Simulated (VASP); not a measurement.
## MnGa3: single point with PBE

The system is MnGa3.

```
Ga Mn
1.0
     0.00000    3.24670    3.24670
     3.24670    0.00000    3.24670
     3.24670    3.24670    0.00000
Ga Mn
3 1
Direct
  0.25000 0.25000 0.25000
  0.75000 0.75000 0.75000
  0.50000 0.50000 0.50000
  0.00000 0.00000 0.00000
```

```json
{"Program": "VASP 6.6.1", "Task": "single point", "Functional": "PBE", "Potentials or basis": "VASP PAW PBE potentials, release 64 (Ga_d, Mn_pv)", "Cutoff": "520 eV", "k mesh": "12 × 12 × 12", "Occupations": "gaussian, width 0.1 eV", "Spin": "collinear spin, ferromagnetic start", "Starting moments": "[0.0, 0.0, 0.0, 4.0] μB"}
```

```
Pressure                                              : 0.1 GPa
Net moment                                            : 3.75 μB per cell
Site moments                                          : Ga -0.03, -0.00 (each value once); Mn +3.62 μB
Valence electrons inside the program's atomic spheres : Ga 11.59, 11.56 (each value once); Mn 11.45
```

Levels at points of the mesh, in eV from the Fermi level:
Spin up:
```
           k point  band 24  band 25  band 26  band 27  band 28  band 29  band 30  band 31  band 32  band 33
(0.00, 0.00, 0.00)    -2.76    -1.89    -0.06     0.55     0.55     0.55     1.60     1.60     1.60     3.04
(0.50, 0.00, 0.00)    -2.67    -2.67    -2.23    -0.05    -0.05     0.34     0.34     1.02     5.69     6.49
(0.50, 0.50, 0.00)    -2.66    -2.64    -2.64    -2.62    -1.49    -0.99     6.34     6.34     6.80     7.06
```
Spin down:
| k point | band 22 | band 23 | band 24 | band 25 | band 26 | band 27 |
| --- | --- | --- | --- | --- | --- | --- |
| (0.00, 0.00, 0.00) | -1.76 | -1.76 | 0.10 | 0.47 | 0.47 | 0.57 |
| (0.50, 0.00, 0.00) | -2.19 | -2.19 | -0.56 | 0.15 | 0.15 | 0.41 |
| (0.50, 0.50, 0.00) | -3.48 | -3.48 | -1.43 | 0.31 | 0.31 | 0.75 |

Wall time 5.1 min on 1 thread of Intel(R) Xeon(R) Platinum 8488C (Sapphire Rapids) (shared host), peak memory 0.42 GiB.
